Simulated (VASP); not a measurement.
Write the native input for VASP 6.6.1 that does the following.

| Property | Result |
| --- | --- |
| Task | single point |
| Functional | PBEsol |
| Potentials or basis | VASP PAW PBE potentials, release 64 (Sr_sv, Cr_pv, N) |
| Cutoff | 600 eV |
| k mesh | 2 × 2 × 1 |
| Occupations | methfessel-paxton, width 0.0025 eV |
| Spin | collinear spin, ferromagnetic start |
| Starting moments | [0.0, 0.45, 0.45, 0.0, 0.0] μB |
| Dipole correction | no |
| Further INCAR settings | ALGO = Normal; EDIFF = 1e-06; NBANDS = 34 |

The structure of SrCr2N2 lies in POSCAR:

```
SrCr2N2
1.0
    3.3196892269      0.0000000000      0.0000000000
   -1.6598446134      2.8749352031      0.0000000000
    0.0000000000      0.0000000000      6.5462810131
Sr Cr N
1 2 2
Direct
    0.0000000000      0.0000000000      0.5000000000
    0.6666666667      0.3333333333      0.1164120000
    0.3333333333      0.6666666667      0.8835880000
    0.6666666667      0.3333333333      0.8091180000
    0.3333333333      0.6666666667      0.1908820000
```

These files were run (other wordings do the same):

INCAR

```
SYSTEM = SrCr2N2
  PREC = Accurate
  ENCUT = 600
  EDIFF = 1E-6
  ISMEAR = 1
  SIGMA = 0.0025
  LREAL = .FALSE.
  LASPH = .TRUE.
  NELM = 200
  ALGO = Normal
  ISIF = 2
  LWAVE = .FALSE.
  LCHARG = .TRUE.
  ISPIN = 2
  MAGMOM = 0 0.45 0.45 0 0
  LORBIT = 11
  LMAXMIX = 4
  GGA = PS
  LELF = .TRUE.
  LVHAR = .TRUE.
  NBANDS = 34
  GGA_COMPAT = .FALSE.
```

KPOINTS

```
regular mesh
0
G
  2 2 1
  0 0 0
```

Potentials or basis: VASP PAW PBE potentials, release 64 (Sr_sv, Cr_pv, N).

The run is started by

```sh
$ cat potpaw_PBE.64/Sr_sv/POTCAR potpaw_PBE.64/Cr_pv/POTCAR potpaw_PBE.64/N/POTCAR > POTCAR
$ mpirun -np 1 vasp_std > vasp.out
```

Results of the run:

| Property | Result |
| --- | --- |
| Pressure | -5.4 GPa |
| Largest force | 1.757 eV/Å |
| Net moment | -2.50 μB per cell |
| Site moments | Sr -0.23; Cr -0.86; N +0.01 μB |
| Valence electrons inside the program's atomic spheres | Sr 8.19; Cr 11.10; N 3.66 |

Caveat: the k points lie up to 1.09 Å⁻¹ apart, too coarse for converged energies, forces and pressures; the PAW data sets were made with another functional, which shifts forces and pressure a little; the run started ferromagnetic, and an antiferromagnetic order may lie lower in energy.

Wall time 32 s on 1 thread of Intel(R) Xeon(R) Processor (Emerald Rapids), with other jobs on the host, peak memory 0.23 GiB.
